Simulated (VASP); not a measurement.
# Ca26LaO27 (a cell with a defect) in VASP: electric field gradients with PBE

Aim: the electric field gradients of Ca26LaO27 (a cell with a defect) with PBE.

Program: VASP 6.6.1. These are calculated values, not measurements. Logs are shortened: lines on timing, memory, paths and dates and some standing lists are left out, and cuts for length are marked.

**1. The cell of the first run**

The cell holds a defect, 54 atoms: a = 10.210 Å, b = 10.210 Å, c = 10.210 Å, α = 60.00°, β = 60.00°, γ = 60.00°.

**2. Electric field gradients, PBE**

The input, INCAR:

```
SYSTEM = Ca26LaO27
  PREC = Accurate
  ENCUT = 520
  EDIFF = 1E-8
  ISMEAR = -1
  SIGMA = 0.01
  LREAL = Auto
  LASPH = .True.
  NELM = 60
  ALGO = Normal
  ISIF = 2
  LWAVE = .False.
  LCHARG = .False.
  GGA = PE
  LEFG = .True.
  NELECT = 432.0
  NBANDS = 250
  LUSENCCL = .False.
```

The input, KPOINTS:

```
Automatic mesh
0
Gamma
  2 2 2
  0 0 0
```

The input, POSCAR:

```
Ca26LaO27
1.0
    0.0000000000      7.2195000000      7.2195000000
    7.2195000000      0.0000000000      7.2195000000
    7.2195000000      7.2195000000      0.0000000000
La Ca O
1 26 27
Direct
    0.0000000000      0.0000000000      0.0000000000
    0.0000000000      0.0000000000      0.3333333333
    0.0000000000      0.0000000000      0.6666666667
    0.0000000000      0.3333333333      0.0000000000
    0.0000000000      0.3333333333      0.3333333333
    0.0000000000      0.3333333333      0.6666666667
    0.0000000000      0.6666666667      0.0000000000
    0.0000000000      0.6666666667      0.3333333333
    0.0000000000      0.6666666667      0.6666666667
    0.3333333333      0.0000000000      0.0000000000
    0.3333333333      0.0000000000      0.3333333333
    0.3333333333      0.0000000000      0.6666666667
    0.3333333333      0.3333333333      0.0000000000
    0.3333333333      0.3333333333      0.3333333333
    0.3333333333      0.3333333333      0.6666666667
    0.3333333333      0.6666666667      0.0000000000
    0.3333333333      0.6666666667      0.3333333333
    0.3333333333      0.6666666667      0.6666666667
    0.6666666667      0.0000000000      0.0000000000
    0.6666666667      0.0000000000      0.3333333333
    0.6666666667      0.0000000000      0.6666666667
    0.6666666667      0.3333333333      0.0000000000
    0.6666666667      0.3333333333      0.3333333333
    0.6666666667      0.3333333333      0.6666666667
    0.6666666667      0.6666666667      0.0000000000
    0.6666666667      0.6666666667      0.3333333333
    0.6666666667      0.6666666667      0.6666666667
    0.1666666667      0.1666666667      0.1666666667
    0.1666666667      0.1666666667      0.5000000000
    0.1666666667      0.1666666667      0.8333333333
    0.1666666667      0.5000000000      0.1666666667
    0.1666666667      0.5000000000      0.5000000000
    0.1666666667      0.5000000000      0.8333333333
    0.1666666667      0.8333333333      0.1666666667
    0.1666666667      0.8333333333      0.5000000000
    0.1666666667      0.8333333333      0.8333333333
    0.5000000000      0.1666666667      0.1666666667
    0.5000000000      0.1666666667      0.5000000000
    0.5000000000      0.1666666667      0.8333333333
    0.5000000000      0.5000000000      0.1666666667
    0.5000000000      0.5000000000      0.5000000000
    0.5000000000      0.5000000000      0.8333333333
    0.5000000000      0.8333333333      0.1666666667
    0.5000000000      0.8333333333      0.5000000000
    0.5000000000      0.8333333333      0.8333333333
    0.8333333333      0.1666666667      0.1666666667
    0.8333333333      0.1666666667      0.5000000000
    0.8333333333      0.1666666667      0.8333333333
    0.8333333333      0.5000000000      0.1666666667
    0.8333333333      0.5000000000      0.5000000000
    0.8333333333      0.5000000000      0.8333333333
    0.8333333333      0.8333333333      0.1666666667
    0.8333333333      0.8333333333      0.5000000000
    0.8333333333      0.8333333333      0.8333333333
```

Potentials or basis: VASP PAW PBE potentials, release 64 (La, Ca_sv, O).

Run with:

```console
> cat potpaw_PBE.64/La/POTCAR potpaw_PBE.64/Ca_sv/POTCAR potpaw_PBE.64/O/POTCAR > POTCAR
> mpirun -np 1 vasp_std > vasp.out
```

OUTCAR:

```text
SYSTEM = Ca26LaO27
   PREC = Accurate
   ENCUT = 520
   EDIFF = 1E-8
   ISMEAR = -1
   LREAL = Auto
   LASPH = .True.
   NELM = 60
   ISIF = 2
   GGA = PE
   NELECT = 432.0

 ion  position               nearest neighbor table
   1  0.000  0.000  0.000-  30 2.41  34 2.41  36 2.41  46 2.41  48 2.41  52 2.41  10 3.40  12 3.40
                            16 3.40  19 3.40  20 3.40  22 3.40   2 3.40   3 3.40   4 3.40   6 3.40
   2  0.000  0.000  0.333-  34 2.41  46 2.41  35 2.41  28 2.41  47 2.41  53 2.41   1 3.40
   3  0.000  0.000  0.667-  36 2.41  48 2.41  29 2.41  47 2.41  35 2.41  54 2.41   1 3.40
   4  0.000  0.333  0.000-  30 2.41  46 2.41  33 2.41  28 2.41  49 2.41  51 2.41   1 3.40
   5  0.000  0.333  0.333-  28 2.41  47 2.41  49 2.41  29 2.41  31 2.41  50 2.41
   6  0.000  0.333  0.667-  29 2.41  30 2.41  48 2.41  51 2.41  50 2.41  32 2.41   1 3.40
   7  0.000  0.667  0.000-  36 2.41  52 2.41  31 2.41  49 2.41  33 2.41  54 2.41   1 3.40
   8  0.000  0.667  0.333-  31 2.41  34 2.41  52 2.41  53 2.41  32 2.41  50 2.41   1 3.40
   9  0.000  0.667  0.667-  54 2.41  35 2.41  33 2.41  51 2.41  53 2.41  32 2.41
  10  0.333  0.000  0.000-  30 2.41  34 2.41  28 2.41  39 2.41  43 2.41  45 2.41   1 3.40
  11  0.333  0.000  0.333-  28 2.41  35 2.41  43 2.41  37 2.41  29 2.41  44 2.41
  12  0.333  0.000  0.667-  29 2.41  30 2.41  36 2.41  45 2.41  44 2.41  38 2.41   1 3.40
  13  0.333  0.333  0.000-  28 2.41  33 2.41  39 2.41  37 2.41  31 2.41  42 2.41
  14  0.333  0.333  0.333-  29 2.41  31 2.41  37 2.41  32 2.41  38 2.41  40 2.41
  15  0.333  0.333  0.667-  30 2.41  32 2.41  33 2.41  38 2.41  39 2.41  41 2.41
  16  0.333  0.667  0.000-  31 2.41  34 2.41  36 2.41  45 2.41  42 2.41  40 2.41   1 3.40
  17  0.333  0.667  0.333-  34 2.41  32 2.41  35 2.41  40 2.41  43 2.41  41 2.41
  18  0.333  0.667  0.667-  36 2.41  35 2.41  33 2.41  42 2.41  44 2.41  41 2.41
[... 34 lines left out ...]
  53  0.833  0.833  0.500-  27 2.41  20 2.41   8 2.41   2 2.41  21 2.41   9 2.41
  54  0.833  0.833  0.833-   9 2.41  21 2.41  25 2.41  19 2.41   7 2.41   3 2.41

  LATTYP: Found a face centered cubic cell.
 ALAT       =    14.4390000000

  Lattice vectors:

 A1 = (   0.0000000000,   7.2195000000,   7.2195000000)
 A2 = (   7.2195000000,   0.0000000000,   7.2195000000)
 A3 = (   7.2195000000,   7.2195000000,   0.0000000000)

Analysis of symmetry for initial positions (statically):
=====================================================================
 Subroutine PRICEL returns:
 Original cell was already a primitive cell.

 Routine SETGRP: Setting up the symmetry group for a
 face centered cubic supercell.

 Subroutine GETGRP returns: Found 48 space group operations
 (whereof 48 operations were pure point group operations)
 out of a pool of 48 trial point group operations.

The static configuration has the point symmetry O_h .
[... 950 lines left out ...]
  Total        8.1078308      8.1078308      8.1078308     -0.0000000     -0.0000000      0.0000000
  in kB       17.2609184     17.2609184     17.2609184     -0.0000000     -0.0000000      0.0000000
  external PRESSURE =      17.2609184 kB  Pullay stress =       0.0000000 kB

 VOLUME and BASIS-vectors are now :
 -----------------------------------------------------------------------------
  energy-cutoff  :      520.00
  volume of cell :      752.58
      direct lattice vectors                 reciprocal lattice vectors
     0.000000000  7.219500000  7.219500000    -0.069256874  0.069256874  0.069256874
     7.219500000  0.000000000  7.219500000     0.069256874 -0.069256874  0.069256874
     7.219500000  7.219500000  0.000000000     0.069256874  0.069256874 -0.069256874

 POSITION                                       TOTAL-FORCE (eV/Angst)
 -----------------------------------------------------------------------------------
      0.00000      0.00000      0.00000         0.000000      0.000000     -0.000000
      2.40650      2.40650      0.00000         0.569485      0.569485     -0.000000
      4.81300      4.81300      0.00000        -0.569485     -0.569485     -0.000000
      2.40650      0.00000      2.40650         0.569485      0.000000      0.569485
      4.81300      2.40650      2.40650         0.011261     -0.011261     -0.011261
      7.21950      4.81300      2.40650         0.000000     -0.569485      0.569485
[... 46 lines left out ...]
      9.62600      9.62600     12.03250        -0.148227     -0.148227      0.148227
     12.03250     12.03250     12.03250         0.148227      0.148227      0.148227
 -----------------------------------------------------------------------------------
    total drift:                               -0.000000     -0.000000      0.000000

  FREE ENERGIE OF THE ION-ELECTRON SYSTEM (eV)
  ---------------------------------------------------
  free  energy   TOTEN  =      -353.4891919539 eV

  energy  without entropy=     -353.4891919539  energy(sigma->0) =     -353.48919195

 Electric field gradients (V/A^2)
---------------------------------------------------------------------
 ion       V_xx      V_yy      V_zz      V_xy      V_xz      V_yz
---------------------------------------------------------------------
   1      -0.000    -0.000     0.000     0.000     0.000     0.000
   2       2.064     2.064    -4.127     1.105    -0.000    -0.000
   3       2.064     2.064    -4.127     1.105    -0.000    -0.000
   4       2.064    -4.127     2.064    -0.000     1.105    -0.000
   5       0.000    -0.000    -0.000    -0.121    -0.121     0.120
   6      -4.126     2.063     2.063    -0.001    -0.001    -1.106
[... 46 lines left out ...]
  53      -0.000    -0.000     0.001     1.650    -1.651    -1.651
  54      -0.000     0.000    -0.000     1.649     1.649     1.649
---------------------------------------------------------------------

 Electric field gradients after diagonalization (V/A^2)
 (convention: |V_zz| > |V_xx| > |V_yy|)
----------------------------------------------------------------------
 ion       V_xx      V_yy      V_zz     asymmetry (V_yy - V_xx)/ V_zz
----------------------------------------------------------------------
   1      -0.000    -0.000     0.000       0.000
   2       3.168     0.959    -4.127       0.535
   3       3.168     0.959    -4.127       0.535
   4       3.168     0.959    -4.127       0.535
   5      -0.121    -0.120     0.241       0.002
   6       3.169     0.957    -4.126       0.536
[... 46 lines left out ...]
  53      -1.651    -1.650     3.301       0.000
  54      -1.649    -1.649     3.298       0.000
----------------------------------------------------------------------

           NMR quadrupolar parameters

 Cq : quadrupolar parameter    Cq=e*Q*V_zz/h
 eta: asymmetry parameters     (V_yy - V_xx)/ V_zz
 Q  : nuclear electric quadrupole moment in mb (millibarn)
----------------------------------------------------------------------
 ion       Cq(MHz)       eta       Q (mb)
----------------------------------------------------------------------
   1       0.000       0.000       1.000
   2      -0.010       0.535       1.000
   3      -0.010       0.535       1.000
   4      -0.010       0.535       1.000
   5       0.001       0.002       1.000
   6      -0.010       0.536       1.000
[... 46 lines left out ...]
  53       0.008       0.000       1.000
  54       0.008       0.000       1.000
----------------------------------------------------------------------
```

It took 5 min on 1 × NVIDIA H100 80GB with 1 thread of AMD EPYC 7R13 (Zen 3), shared host; peak memory 2 GiB.

What came out:

```yaml
Free_energy: -353.4892 eV
Largest_force: 0.805 eV/Å
Largest_electric_field_gradient_by_atom: La -0.0; Ca -4.1, +0.2, +3.0 (each value once); O +3.3, -14.9, +2.9, -0.0 (each value once) V/Å²
```

Forces in eV/Å, atoms in the order of the input:
```
La   0.000  0.000  0.000
Ca   0.569  0.569  0.000
Ca  -0.569 -0.569  0.000
Ca   0.569  0.000  0.569
Ca   0.011 -0.011 -0.011
Ca   0.000 -0.569  0.569
Ca  -0.569  0.000 -0.569
Ca   0.000  0.569 -0.569
Ca  -0.011  0.011  0.011
Ca   0.000  0.569  0.569
Ca  -0.011  0.011 -0.011
Ca  -0.569  0.000  0.569
Ca  -0.011 -0.011  0.011
Ca   0.011  0.011  0.011
Ca   0.000  0.000  0.327
Ca  -0.569  0.569  0.000
Ca   0.000  0.327  0.000
Ca  -0.327  0.000  0.000
Ca   0.000 -0.569 -0.569
Ca   0.569  0.000 -0.569
Ca   0.011 -0.011  0.011
Ca   0.569 -0.569  0.000
Ca   0.327  0.000  0.000
Ca   0.000 -0.327  0.000
Ca   0.011  0.011 -0.011
Ca   0.000  0.000 -0.327
Ca  -0.011 -0.011 -0.011
O   -0.148 -0.148 -0.148
O    0.148  0.148 -0.148
O    0.000  0.000 -0.165
O    0.148 -0.148  0.148
O    0.000 -0.063 -0.063
O    0.063  0.000 -0.063
O    0.000 -0.165  0.000
O    0.063 -0.063  0.000
O    0.165  0.000  0.000
O   -0.148  0.148  0.148
O   -0.063  0.000 -0.063
O    0.000  0.063 -0.063
O   -0.063 -0.063  0.000
O    0.000  0.000  0.000
O    0.063  0.063  0.000
O    0.000 -0.063  0.063
O    0.063  0.000  0.063
O    0.148 -0.148 -0.148
O   -0.165  0.000  0.000
O   -0.063  0.063  0.000
O    0.000  0.165  0.000
O   -0.063  0.000  0.063
O    0.000  0.063  0.063
O   -0.148  0.148 -0.148
O    0.000  0.000  0.165
O   -0.148 -0.148  0.148
O    0.148  0.148  0.148
```

Levels at points of the mesh, in eV from the Fermi level:
| k point | band 212 | band 213 | band 214 | band 215 | band 216 | band 217 | band 218 | band 219 | band 220 | band 221 |
| --- | --- | --- | --- | --- | --- | --- | --- | --- | --- | --- |
| (0.00, 0.00, 0.00) | -0.58 | -0.58 | -0.27 | -0.27 | -0.27 | 3.47 | 3.47 | 3.47 | 3.71 | 3.91 |
| (0.50, 0.00, 0.00) | -0.73 | -0.62 | -0.62 | -0.56 | -0.56 | 3.77 | 3.79 | 3.79 | 4.09 | 4.19 |
| (0.50, 0.50, 0.00) | -0.65 | -0.48 | -0.48 | -0.42 | -0.42 | 3.15 | 4.15 | 4.15 | 4.40 | 4.54 |

Electric field gradients, principal values (V/Å²):
| atom | least | middle | greatest (by size) |
| --- | --- | --- | --- |
| 1 La | 0.000 | 0.000 | 0.000 |
| 2 Ca | 0.959 | 3.168 | -4.127 |
| 3 Ca | 0.959 | 3.168 | -4.127 |
| 4 Ca | 0.959 | 3.168 | -4.127 |
| 5 Ca | -0.120 | -0.121 | 0.241 |
| 6 Ca | 0.957 | 3.169 | -4.126 |
| 7 Ca | 0.959 | 3.168 | -4.127 |
| 8 Ca | 0.957 | 3.169 | -4.126 |
| 9 Ca | -0.120 | -0.121 | 0.241 |
| 10 Ca | 0.959 | 3.168 | -4.127 |
| 11 Ca | -0.120 | -0.121 | 0.241 |
| 12 Ca | 0.957 | 3.169 | -4.126 |
| 13 Ca | -0.120 | -0.121 | 0.241 |
| 14 Ca | -0.120 | -0.120 | 0.240 |
| 15 Ca | -1.505 | -1.505 | 3.010 |
| 16 Ca | 0.957 | 3.169 | -4.126 |
| 17 Ca | -1.505 | -1.505 | 3.010 |
| 18 Ca | -1.505 | -1.505 | 3.010 |
| 19 Ca | 0.959 | 3.168 | -4.127 |
| 20 Ca | 0.957 | 3.169 | -4.126 |
| 21 Ca | -0.120 | -0.121 | 0.241 |
| 22 Ca | 0.957 | 3.169 | -4.126 |
| 23 Ca | -1.505 | -1.505 | 3.010 |
| 24 Ca | -1.505 | -1.505 | 3.010 |
| 25 Ca | -0.120 | -0.121 | 0.241 |
| 26 Ca | -1.505 | -1.505 | 3.010 |
| 27 Ca | -0.120 | -0.120 | 0.240 |
| 28 O | -1.649 | -1.649 | 3.298 |
| 29 O | -1.650 | -1.651 | 3.301 |
| 30 O | 7.455 | 7.456 | -14.911 |
| 31 O | -1.650 | -1.651 | 3.301 |
| 32 O | -1.045 | -1.825 | 2.870 |
| 33 O | -1.044 | -1.824 | 2.868 |
| 34 O | 7.455 | 7.456 | -14.911 |
| 35 O | -1.044 | -1.824 | 2.868 |
| 36 O | 7.455 | 7.456 | -14.911 |
| 37 O | -1.650 | -1.651 | 3.301 |
| 38 O | -1.045 | -1.825 | 2.870 |
| 39 O | -1.044 | -1.824 | 2.868 |
| 40 O | -1.045 | -1.825 | 2.870 |
| 41 O | 0.002 | 0.002 | -0.003 |
| 42 O | -1.045 | -1.825 | 2.870 |
| 43 O | -1.044 | -1.824 | 2.868 |
| 44 O | -1.045 | -1.825 | 2.870 |
| 45 O | -1.650 | -1.651 | 3.301 |
| 46 O | 7.455 | 7.456 | -14.911 |
| 47 O | -1.044 | -1.824 | 2.868 |
| 48 O | 7.455 | 7.456 | -14.911 |
| 49 O | -1.044 | -1.824 | 2.868 |
| 50 O | -1.045 | -1.825 | 2.870 |
| 51 O | -1.650 | -1.651 | 3.301 |
| 52 O | 7.455 | 7.456 | -14.911 |
| 53 O | -1.650 | -1.651 | 3.301 |
| 54 O | -1.649 | -1.649 | 3.298 |

Caveat: the cell carries a net charge on a neutralising background, which shifts energy and pressure; the cell is charged against a uniform background, so pressure and absolute levels hang on convention; without QUAD_EFG the Cq values of the log hold for a quadrupole moment of 1 mb, not for the nuclei; spin-orbit coupling is left out, which moves the levels of the heavy elements.
